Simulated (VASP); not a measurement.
# Si2Ni (Fm-3m) in VASP: further runs

The runs below take Si2Ni through elastic constants, single point, relaxation of cell and atoms, with PBEsol, PBE+U.

Everything below comes from runs of VASP 6.6.1. Logs are shortened: lines on timing, memory, paths and dates and some standing lists are left out, and cuts for length are marked.

### 1 The cell of the first run

The structure is cubic, space group Fm-3m (No. 225). Conventional cell: a = 5.406 Å, b = 5.406 Å, c = 5.406 Å, α = 90.00°, β = 90.00°, γ = 90.00°. Within 3.1 Å of Ni (site symmetry m-3m) lie 8 Si at 2.34 Å. Si (site symmetry -43m) has 4 Ni at 2.34 Å and 6 Si at 2.70 Å within 3.1 Å.

### 2 Elastic constants, PBEsol, collinear spin, ferromagnetic start

File INCAR:

```
PREC = Accurate
ENCUT = 600
EDIFF = 1E-8
ISMEAR = -1
SIGMA = 0.05
LREAL = False
LASPH = True
NELM = 150
ALGO = Normal
ISIF = 3
LWAVE = False
LCHARG = True
ISPIN = 2
MAGMOM = 1 0 0
LORBIT = 11
LMAXMIX = 4
GGA = PS
NBANDS = 20
IBRION = 6
NFREE = 2
POTIM = 0.015
NSW = 1
```

File KPOINTS:

```
Automatic mesh
0
Gamma
  7 7 7
```

File POSCAR:

```
Si2Ni
1.0
    0.0000000000      2.7030000000      2.7030000000
    2.7030000000      0.0000000000      2.7030000000
    2.7030000000      2.7030000000      0.0000000000
Ni Si
1 2
Direct
    0.0000000000      0.0000000000      0.0000000000
    0.7500000000      0.7500000000      0.7500000000
    0.2500000000      0.2500000000      0.2500000000
```

Potentials or basis: VASP PAW PBE potentials, release 64 (Ni, Si).

Run with:

```console
$ cat potpaw_PBE.64/Ni/POTCAR potpaw_PBE.64/Si/POTCAR > POTCAR
$ mpirun -np 1 vasp_std > vasp.out
```

OUTCAR:

```text
PREC = Accurate
   ENCUT = 600
   EDIFF = 1E-8
   ISMEAR = -1
   LREAL = False
   LASPH = True
   NELM = 150
   ISIF = 3
   ISPIN = 2
   LORBIT = 11
   GGA = PS
   IBRION = 6
   NFREE = 2
   POTIM = 0.015
   NSW = 1

 ion  position               nearest neighbor table
   1  0.000  0.000  0.000-   2 2.34   2 2.34   3 2.34   3 2.34   2 2.34   2 2.34   3 2.34   3 2.34

   2  0.750  0.750  0.750-   1 2.34   1 2.34   1 2.34   1 2.34   3 2.70   3 2.70   3 2.70   3 2.70
                             3 2.70   3 2.70
   3  0.250  0.250  0.250-   1 2.34   1 2.34   1 2.34   1 2.34   2 2.70   2 2.70   2 2.70   2 2.70
                             2 2.70   2 2.70

  LATTYP: Found a face centered cubic cell.
 ALAT       =     5.4060000000

  Lattice vectors:

 A1 = (   0.0000000000,   2.7030000000,   2.7030000000)
 A2 = (   2.7030000000,   0.0000000000,   2.7030000000)
 A3 = (   2.7030000000,   2.7030000000,   0.0000000000)

Analysis of symmetry for initial positions (statically):
=====================================================================
 Subroutine PRICEL returns:
 Original cell was already a primitive cell.

 Routine SETGRP: Setting up the symmetry group for a
 face centered cubic supercell.

 Subroutine GETGRP returns: Found 48 space group operations
 (whereof 48 operations were pure point group operations)
 out of a pool of 48 trial point group operations.

The static configuration has the point symmetry O_h .

Analysis of symmetry for dynamics (positions and initial velocities):
=====================================================================
 Subroutine PRICEL returns:
 Original cell was already a primitive cell.

 Routine SETGRP: Setting up the symmetry group for a
 face centered cubic supercell.

 Subroutine GETGRP returns: Found 48 space group operations
 (whereof 48 operations were pure point group operations)
 out of a pool of 48 trial point group operations.

The dynamic configuration has the point symmetry O_h .

Analysis of structural, dynamic, and magnetic symmetry:
=====================================================================
 Subroutine PRICEL returns:
 Original cell was already a primitive cell.

 Routine SETGRP: Setting up the symmetry group for a
 face centered cubic supercell.

 Subroutine GETGRP returns: Found 48 space group operations
 (whereof 48 operations were pure point group operations)
 out of a pool of 48 trial point group operations.

The overall configuration has the point symmetry O_h .

 Subroutine INISYM returns: Found 48 space group operations
 (whereof 48 operations are pure point group operations),
 and found     1 'primitive' translations

----------------------------------------------------------------------------------------

                                     Primitive cell

  volume of cell :      39.4974

  direct lattice vectors                    reciprocal lattice vectors
     0.000000000  2.703000000  2.703000000    -0.184979652  0.184979652  0.184979652
     2.703000000  0.000000000  2.703000000     0.184979652 -0.184979652  0.184979652
     2.703000000  2.703000000  0.000000000     0.184979652  0.184979652 -0.184979652

  length of vectors
     3.822619259  3.822619259  3.822619259     0.320394156  0.320394156  0.320394156

  position of ions in fractional coordinates (direct lattice)
     0.000000000  0.000000000  0.000000000
     0.750000000  0.750000000  0.750000000
     0.250000000  0.250000000  0.250000000

  ion indices of the primitive-cell ions
   primitive index   ion index
                 1           1
                 2           2
                 3           3

----------------------------------------------------------------------------------------

 KPOINTS: Automatic mesh

Automatic generation of k-mesh.
 Grid dimensions read from file:
 generate k-points for:    7    7    7

 Generating k-lattice:

  Cartesian coordinates                     Fractional coordinates (reciprocal lattice)
    -0.026425665  0.026425665  0.026425665     0.142857143  0.000000000  0.000000000
     0.026425665 -0.026425665  0.026425665     0.000000000  0.142857143  0.000000000
     0.026425665  0.026425665 -0.026425665     0.000000000  0.000000000  0.142857143

  Length of vectors
     0.045770594  0.045770594  0.045770594

[... 89 lines left out ...]

 number of electron      18.0000004 magnetization       0.0000025

 Free energy of the ion-electron system (eV)
  ---------------------------------------------------
  ext. energy  EPLUGINS =         0.00000000
  ---------------------------------------------------
  free energy    TOTEN  =       -18.99841612 eV

  energy without entropy =      -18.99149423  energy(sigma->0) =      -18.99495517

------------------------ aborting loop because EDIFF is reached ----------------------------------------

  FORCE on cell =-STRESS in cart. coord.  units (eV):
  Direction    XX          YY          ZZ          XY          YZ          ZX
  --------------------------------------------------------------------------------------
  -------------------------------------------------------------------------------------
  Total       -0.3832610     -0.3832610     -0.3832610      0.0000000      0.0000000      0.0000000
  in kB      -15.5466589    -15.5466589    -15.5466589      0.0000000      0.0000000      0.0000000
  external PRESSURE =     -15.5466589 kB  Pullay stress =       0.0000000 kB
[... 96 lines left out ...]
  FREE ENERGIE OF THE ION-ELECTRON SYSTEM (eV)
  ---------------------------------------------------
  free  energy   TOTEN  =       -18.9987629628 eV

  energy  without entropy=      -18.9926281166  energy(sigma->0) =      -18.99569554

[... ionic steps 4 to 14 ...]

--------------------------------------- Ionic step       15  -------------------------------------------

 number of electron      18.0000002 magnetization       0.0000000

 number of electron      18.0000002 magnetization      -0.0000000
[... 75 lines left out ...]
 number of electron      18.0000004 magnetization       0.0000000

 number of electron      18.0000004 magnetization      -0.0000000

 Free energy of the ion-electron system (eV)
  ---------------------------------------------------
  ext. energy  EPLUGINS =         0.00000000
  ---------------------------------------------------
  free energy    TOTEN  =       -18.99749037 eV

  energy without entropy =      -18.99057298  energy(sigma->0) =      -18.99403168

 E-fermi :  10.2952     XC(G=0): -11.6984

 val. band max:       10.2545343287   @ k =   0.0000  -0.4286   0.4286
 cond. band min:      10.3084570788   @ k =   0.1429  -0.2857  -0.2857
 fundamental gap:      0.0539227502
 Fermi energy:        10.2952073535

 spin component 1

 k-point     1 :       0.0000    0.0000    0.0000
  band No.  band energies     occupation
      1      -3.4915      1.00000
      2       5.1305      1.00000
      3       5.1394      1.00000
      4       5.1498      1.00000
      5       6.8318      1.00000
      6       6.8323      1.00000
[... 541 lines left out ...]
     19      20.9999      0.00000
     20      24.6681      0.00000

 [... further k-points ...]

 spin component 2

 k-point     1 :       0.0000    0.0000    0.0000
  band No.  band energies     occupation
      1      -3.4915      1.00000
      2       5.1305      1.00000
      3       5.1394      1.00000
      4       5.1498      1.00000
      5       6.8318      1.00000
      6       6.8323      1.00000
[... 541 lines left out ...]
     19      20.9999      0.00000
     20      24.6681      0.00000

 [... further k-points ...]

------------------------ aborting loop because EDIFF is reached ----------------------------------------

  FORCE on cell =-STRESS in cart. coord.  units (eV):
  Direction    XX          YY          ZZ          XY          YZ          ZX
  --------------------------------------------------------------------------------------
  -------------------------------------------------------------------------------------
  Total       -0.3790325     -0.3811542     -0.3811542      0.0000000     -0.1061001      0.0000000
  in kB      -15.3751356    -15.4611979    -15.4611979      0.0000000     -4.3038611      0.0000000
  external PRESSURE =     -15.4325105 kB  Pullay stress =       0.0000000 kB
[... 18 lines left out ...]
  FREE ENERGIE OF THE ION-ELECTRON SYSTEM (eV)
  ---------------------------------------------------
  free  energy   TOTEN  =       -18.9974903739 eV

  energy  without entropy=      -18.9905729800  energy(sigma->0) =      -18.99403168

 INTERNAL STRAIN TENSORS FROM STRAINED CELLS
 ============================================

 INTERNAL STRAIN TENSOR FOR ION    1 for displacements in x,y,z  (eV/Angst):
          X           Y           Z          XY          YZ          ZX
  --------------------------------------------------------------------------------
  x     0.00000    -0.00000    -0.00000     0.00000     0.00000     0.00000
  y    -0.00000     0.00000     0.00000    -0.00000    -0.00000    -0.00000
  z    -0.00000     0.00000    -0.00000     0.00000     0.00000     0.00000

 INTERNAL STRAIN TENSORS FROM DISPLACED ATOMS
 ============================================

 INTERNAL STRAIN TENSOR FOR ION    1 for displacements in x,y,z  (eV/Angst):
          X           Y           Z          XY          YZ          ZX
  --------------------------------------------------------------------------------
  x     0.00000     0.00000     0.00000     0.00000     0.00000     0.00000
  y     0.00000     0.00000     0.00000     0.00000     0.00000     0.00000
  z     0.00000     0.00000     0.00000     0.00000     0.00000     0.00000

 INTERNAL STRAIN TENSOR FOR ION    3 for displacements in x,y,z  (eV/Angst):
          X           Y           Z          XY          YZ          ZX
  --------------------------------------------------------------------------------
  x     0.00000    -0.00000    -0.00000     0.00000    -7.07062     0.00000
  y    -0.00000     0.00000    -0.00000     0.00000     0.00000    -7.07062
  z    -0.00000    -0.00000     0.00000    -7.07062     0.00000     0.00000

 Eigenvectors and eigenvalues of the dynamical matrix
 ----------------------------------------------------

   1 f  =    9.997837 THz    62.818263 2PiTHz  333.491945 cm-1    41.347713 meV
             X         Y         Z           dx          dy          dz
      0.000000  0.000000  0.000000     0.000000   -0.000000   -0.000000
      4.054500  4.054500  4.054500    -0.702636    0.072038   -0.033359
      1.351500  1.351500  1.351500     0.702636   -0.072038    0.033359
[... 43 lines left out ...]
   9 f/i=    0.000479 THz     0.003011 2PiTHz    0.015985 cm-1     0.001982 meV
             X         Y         Z           dx          dy          dz
      0.000000  0.000000  0.000000    -0.023383    0.015851   -0.714300
      4.054500  4.054500  4.054500    -0.016173    0.010964   -0.494072
      1.351500  1.351500  1.351500    -0.016173    0.010964   -0.494072

--------------------------------------------------------------------------------------------------------

 ELASTIC MODULI CONTR FROM IONIC RELAXATION (kBar)
 Direction    XX          YY          ZZ          XY          YZ          ZX
 --------------------------------------------------------------------------------
 XX          -0.0000     -0.0000     -0.0000     -0.0000     -0.0000     -0.0000
 YY          -0.0000     -0.0000     -0.0000     -0.0000     -0.0000     -0.0000
 ZZ          -0.0000     -0.0000     -0.0000     -0.0000     -0.0000     -0.0000
 XY          -0.0000     -0.0000     -0.0000   -353.1041      0.0000     -0.0000
 YZ          -0.0000     -0.0000     -0.0000      0.0000   -353.1041     -0.0000
 ZX          -0.0000     -0.0000     -0.0000     -0.0000     -0.0000   -353.1041
 --------------------------------------------------------------------------------

 TOTAL ELASTIC MODULI (kBar)
 Direction    XX          YY          ZZ          XY          YZ          ZX
 --------------------------------------------------------------------------------
 XX        1934.3288   1438.4435   1438.4435      0.0000     -0.0000     -0.0000
 YY        1438.4435   1934.3288   1438.4435     -0.0000      0.0000     -0.0000
 ZZ        1438.4435   1438.4435   1934.3288      0.0000     -0.0000     -0.0000
 XY           0.0000     -0.0000      0.0000    915.5922      0.0000     -0.0000
 YZ          -0.0000      0.0000     -0.0000      0.0000    915.5922     -0.0000
 ZX          -0.0000     -0.0000     -0.0000     -0.0000     -0.0000    915.5922
 --------------------------------------------------------------------------------

 total charge

# of ion       s       p       d       tot
------------------------------------------
    1        0.564   0.810   8.455   9.829
    2        0.738   0.843   0.000   1.582
    3        0.738   0.843   0.000   1.582
--------------------------------------------------
tot          2.040   2.497   8.455  12.992

 magnetization (x)

# of ion       s       p       d       tot
------------------------------------------
    1        0.000   0.000   0.000   0.000
    2        0.000  -0.000   0.000  -0.000
    3        0.000  -0.000   0.000  -0.000
--------------------------------------------------
tot          0.000   0.000   0.000   0.000
```

Wall time 11 min (1 thread of Intel Xeon 6975P-C (Granite Rapids), shared host); peak memory 0.43 GiB.

Results:

| Quantity | Value |
| --- | --- |
| Net moment | 0.00 μB per cell |
| Valence electrons inside the program's atomic spheres | Ni 9.83; Si 1.58 |
| Elastic constants C11, C12, C44 | 192, 142, 92 GPa |
| Voigt bulk modulus | 159 GPa |
| Highest phonon frequency at Γ | 333 cm⁻¹ |

Phonon frequencies in cm⁻¹ (negative: imaginary):
```tsv
q point	frequencies
(0.000, 0.000, 0.000)	0 0 0 307 307 307 333 333 333
```

Elastic tensor in Voigt notation (GPa, in the Cartesian axes of the cell as first typed):
```
192 142 142   0   0   0
142 192 142   0   0   0
142 142 192   0   0   0
  0   0   0  92   0   0
  0   0   0   0  92   0
  0   0   0   0   0  92
```

Clamped-ion elastic tensor (GPa):
```
192 142 142   0   0   0
142 192 142   0   0   0
142 142 192   0   0   0
  0   0   0 127   0   0
  0   0   0   0 127   0
  0   0   0   0   0 127
```

Pressure term: the cell is under a tension of 1.6 GPa (a pressure of −1.6 GPa), the mean of the first three numbers on the first "in kB" line of OUTCAR. By the convention of its IBRION = 6 tables, VASP leaves the pressure out of the nine constants of the upper-left block (C11, C12, …, C33). The slopes of stress against strain, which give the moduli and decide stability, include it. So 1.6 GPa was taken from those nine, and the others, such as C44, are unchanged. That makes C11 192 GPa in place of 193, and the Voigt bulk modulus 159 GPa in place of 160. The table in the OUTCAR excerpt is as VASP printed it.

Caveat: the cell is under stress, which shifts elastic constants; the moments typed at the start vanished in this run; the PAW data sets were made with another functional, which shifts forces and pressure a little.

### 3 Single point, PBE+U, collinear spin, ferromagnetic start

This run uses another cell than the first one, of 13.47 Å³/atom.

File INCAR:

```
PREC = Accurate ; ENCUT = 690
EDIFF = 1E-6 ; ISMEAR = -1
SIGMA = 0.05 ; LREAL = F
LASPH = T ; NELM = 200
ALGO = Normal ; ISIF = 2
LWAVE = F ; LCHARG = T
ISPIN = 2 ; MAGMOM = 1 0 0
LORBIT = 11 ; LMAXMIX = 4
LDAU = T ; LDAUTYPE = 2
LDAUL = 2 -1 ; LDAUU = 5 0
LDAUJ = 0 0 ; LDAUPRINT = 1
GGA = PE ; LELF = T
LVHAR = T ; NBANDS = 24
GGA_COMPAT = F
```

File KPOINTS:

```
regular mesh
0
Gamma
  9 9 9
```

File POSCAR:

```
Si2Ni
1.0
    0.0000000000      2.7237291001      2.7237291001
    2.7237291001      0.0000000000      2.7237291001
    2.7237291001      2.7237291001      0.0000000000
Ni Si
1 2
Direct
    0.0000000000      0.0000000000      0.0000000000
    0.7500000000      0.7500000000      0.7500000000
    0.2500000000      0.2500000000      0.2500000000
```

Potentials or basis: VASP PAW PBE potentials, release 64 (Ni_sv_GW, Si).

Run with:

```console
$ cat potpaw_PBE.64/Ni_sv_GW/POTCAR potpaw_PBE.64/Si/POTCAR > POTCAR
$ mpirun -np 1 vasp_std > vasp.out
```

OUTCAR:

```text
PREC = Accurate
   ENCUT = 690
   EDIFF = 1E-6
   ISMEAR = -1
   LREAL = F
   LASPH = T
   NELM = 200
   ISIF = 2
   ISPIN = 2
   LORBIT = 11
   GGA = PE

 ion  position               nearest neighbor table
   1  0.000  0.000  0.000-   2 2.36   2 2.36   2 2.36   2 2.36   3 2.36   3 2.36   3 2.36   3 2.36

   2  0.750  0.750  0.750-   1 2.36   1 2.36   1 2.36   1 2.36   3 2.72   3 2.72   3 2.72   3 2.72
                             3 2.72   3 2.72
   3  0.250  0.250  0.250-   1 2.36   1 2.36   1 2.36   1 2.36   2 2.72   2 2.72   2 2.72   2 2.72
                             2 2.72   2 2.72

  LATTYP: Found a face centered cubic cell.
[... 1562 lines left out ...]
      direct lattice vectors                 reciprocal lattice vectors
     0.000000000  2.723729100  2.723729100    -0.183571854  0.183571854  0.183571854
     2.723729100  0.000000000  2.723729100     0.183571854 -0.183571854  0.183571854
     2.723729100  2.723729100  0.000000000     0.183571854  0.183571854 -0.183571854

 POSITION                                       TOTAL-FORCE (eV/Angst)
 -----------------------------------------------------------------------------------
      0.00000      0.00000      0.00000         0.000000      0.000000      0.000000
      4.08559      4.08559      4.08559         0.000000      0.000000      0.000000
      1.36186      1.36186      1.36186        -0.000000     -0.000000     -0.000000
 -----------------------------------------------------------------------------------
    total drift:                               -0.000000      0.000000      0.000000

  FREE ENERGIE OF THE ION-ELECTRON SYSTEM (eV)
  ---------------------------------------------------
  free  energy   TOTEN  =       -14.2762525258 eV

  energy  without entropy=      -14.2698102373  energy(sigma->0) =      -14.27303138

 total charge

# of ion       s       p       d       f       tot
--------------------------------------------------
    1        2.248   6.434   7.964   0.003  16.649
    2        0.751   0.825   0.000   0.000   1.575
    3        0.751   0.825   0.000   0.000   1.575
--------------------------------------------------
tot          3.749   8.083   7.964   0.003  19.799

 magnetization (x)

# of ion       s       p       d       f       tot
--------------------------------------------------
    1       -0.000  -0.000  -0.000  -0.000  -0.000
    2        0.000   0.000   0.000   0.000   0.000
    3        0.000   0.000   0.000   0.000   0.000
--------------------------------------------------
tot         -0.000   0.000  -0.000  -0.000  -0.000
```

stdout:

```text
POSCAR found type information on POSCAR NiSi
 POSCAR found :  2 types and       3 ions
 scaLAPACK will be used
 LDA part: xc-table for (Slater+PW92), standard interpolation
 POSCAR, INCAR and KPOINTS ok, starting setup
 FFT: planning ... GRIDC
 FFT: planning ... GRID_SOFT
 FFT: planning ... GRID
 WAVECAR not read
 entering main loop
```

It took 2.4 min on 1 thread of AMD EPYC 9R45 (Zen 5), shared host; peak memory 0.27 GiB.

What came out:

```yaml
Free_energy: -14.2763 eV
Pressure: -0.5 GPa
Band_gap_on_the_k_mesh: zero (filled and empty bands overlap)
Net_moment: 0.00 μB per cell
Valence_electrons_inside_the_program's_atomic_spheres: Ni 16.65; Si 1.57
```

Levels at points of the mesh, in eV from the Fermi level:
Spin up:
```csv
k point,band 9,band 10,band 11,band 12,band 13,band 14,band 15,band 16,band 17,band 18
"(0.00, 0.00, 0.00)",-3.84,-3.84,-0.44,1.69,1.69,1.69,2.51,2.51,2.51,4.72
```
Spin down:
| k point | band 10 | band 11 | band 12 | band 13 | band 14 | band 15 | band 16 | band 17 |
| --- | --- | --- | --- | --- | --- | --- | --- | --- |
| (0.00, 0.00, 0.00) | -3.84 | -0.44 | 1.69 | 1.69 | 1.69 | 2.51 | 2.51 | 2.51 |

Eigenvalues of the final occupation matrices:
| site | spin | trace | eigenvalues |
| --- | --- | --- | --- |
| site 1 d | 1 | 4.00 | 0.77 0.77 0.77 0.85 0.85 |
| site 1 d | 2 | 4.00 | 0.77 0.77 0.77 0.85 0.85 |

Caveat: the moments typed at the start vanished in this run; the U is typed as a test and isn't derived for this compound. The state reached can hang on the start; a lower one may exist.

[end of part 1 of 2]

The gap in the log of VASP goes by the Fermi energy; the results here count the filled bands.